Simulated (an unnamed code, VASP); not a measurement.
# One calculation of Ge2Te3O, two programs

```
Ge Te O
1.0
     5.02992    0.00000    0.00000
    -2.51496    4.35604    0.00000
     0.00000    0.00000    7.49782
Ge Te O
2 3 1
Direct
  0.00000 0.00000 0.75380
  0.00000 0.00000 0.24620
  0.50000 0.00000 0.00000
  0.00000 0.50000 0.00000
  0.50000 0.50000 0.00000
  0.00000 0.00000 0.50000
```

Alike in both runs: task relaxation of cell and atoms; functional PBE; k mesh 6 × 6 × 2; occupations gaussian, width 0.1 eV; no spin polarisation.

|  | VASP | unnamed code |
| --- | --- | --- |
| version | VASP 6.6.1 | unnamed code |
| potentials or method | VASP PAW PBE potentials, release 64 (Ge_d, Te, O) | scalar-relativistic, plane waves, PAW |
| plane-wave cutoff (eV) | 600 | 420 |
| valence electrons in the cell | 52 | 82 |

The unnamed code gave:

```
gap on the k mesh at the Fermi level, each at its own relaxed structure (eV)  : none
relaxed volume (Å³/atom)                                                      : 37.61
relaxed length of the cell vector where the two differ most in proportion (Å) : 6.708
```

Q: Estimate VASP's values.

A: gap on the k mesh at the Fermi level, each at its own relaxed structure (eV): none; relaxed volume (Å³/atom): 36.77; relaxed length of the cell vector where the two differ most in proportion (Å): 6.646.

A gap of «none» marks a metal or a gap that the smearing closes. VASP's potentials hold 52 valence electrons a cell and the unnamed code's 82, so a difference there can come from the potentials and not from the codes.

The k mesh is coarse, so the values compare programs but aren't converged. Spin-orbit coupling is off throughout. Noted on VASP's run: the volume moved by over 15 %.

Run times:

- unnamed code: 43 s of wall time on 1 thread of an AMD EPYC 9R45 (Zen 5), started by `dft run input.yaml --threads 1 --pin off --max-ram 2560MiB --backend cpu --events-out ev --progress --plain --runs-dir out`.

Each time is that of a single run on a shared host, so it is rough. The unnamed code's time covers its whole relaxation, of 12 steps. The unnamed code was a development build. These times show the scale of the cost.
